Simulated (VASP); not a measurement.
Crystal: MgSi3N2.

```
CELL_PARAMETERS angstrom
0.00000 3.35099 4.83468
2.53501 0.00000 4.83468
2.53501 3.35099 0.00000
ATOMIC_POSITIONS crystal
Mg 0.00000 0.00000 0.00000
Si 0.29409 0.29409 0.70591
Si 0.70591 0.70591 0.29409
Si 0.50000 0.50000 0.50000
N 0.00000 0.50000 0.50000
N 0.50000 0.00000 0.00000
```

The cell was generated, and may not be a known phase.

```yaml
Program: VASP 6.6.1
Task: relaxation of cell and atoms
Functional: PBE
Potentials_or_basis: VASP PAW PBE potentials, release 64 (Mg, Si, N)
Cutoff: 600 eV
k_mesh: 6 × 6 × 6
Occupations: gaussian, width 0.1 eV
Spin: no spin polarisation
```

At the start: pressure 18.5 GPa; volume 13.69 Å³/atom.

Problem. Where does the relaxation end?

Solution. Over 20 steps the energy falls by 732.6 meV/atom and the volume is 17.66 Å³/atom (+29.0 %); space group Fmmm (No. 69, to 0.1 Å) before and after.

The path:
```csv
step,energy change (eV),largest force (eV/Å),pressure (GPa),volume (Å³)
1,0.0000,4.1984,18.48,82.14
2,-1.9158,2.8327,2.81,100.82
3,-2.1193,2.1378,2.97,94.04
4,-2.1243,2.3461,2.65,95.36
5,-2.9464,3.0149,1.67,101.52
6,-3.4755,3.7828,2.43,109.27
7,-3.9840,1.7511,-4.43,114.07
8,-4.0355,0.8837,-6.63,115.95
9,-4.2698,0.2285,-4.96,113.23
10,-4.3422,0.6522,-3.00,110.93
11,-4.3714,0.3796,0.22,108.70
12,-4.3741,0.1444,-0.53,109.19
13,-4.3802,0.1029,-0.39,108.62
14,-4.3920,0.0216,0.06,106.90
15,-4.3836,0.2727,1.09,103.47
16,-4.3942,0.0970,0.35,105.86
17,-4.3954,0.0711,-0.24,106.11
18,-4.3955,0.0748,-0.15,106.08
19,-4.3956,0.0557,0.10,105.92
20,-4.3957,0.0012,-0.01,105.99
```

Final structure:
```yaml
crystal:
  lattice:
    - [0.00000, 2.85433, 6.03471]
    - [3.07662, 0.00000, 6.03471]
    - [3.07662, 2.85433, 0.00000]
  atoms:
    - { symbol: Mg, position: [0.00000, 0.00000, 0.00000] }
    - { symbol: Si, position: [0.31435, 0.31435, 0.68565] }
    - { symbol: Si, position: [0.68565, 0.68565, 0.31435] }
    - { symbol: Si, position: [0.50000, 0.50000, 0.50000] }
    - { symbol: N, position: [0.00000, 0.50000, 0.50000] }
    - { symbol: N, position: [0.50000, 0.00000, 0.00000] }
```

Caveat: the volume moved by over 15 % at a fixed basis, so the end points are rough.

The PBE cell relaxation behind this (6 atoms in its input) took 11 min of wall time on one MPI rank of Intel Xeon 6975P-C (Granite Rapids). Command: `mpirun -np 1 vasp_std > vasp.out`. The host was shared with other jobs, which can slow a run.
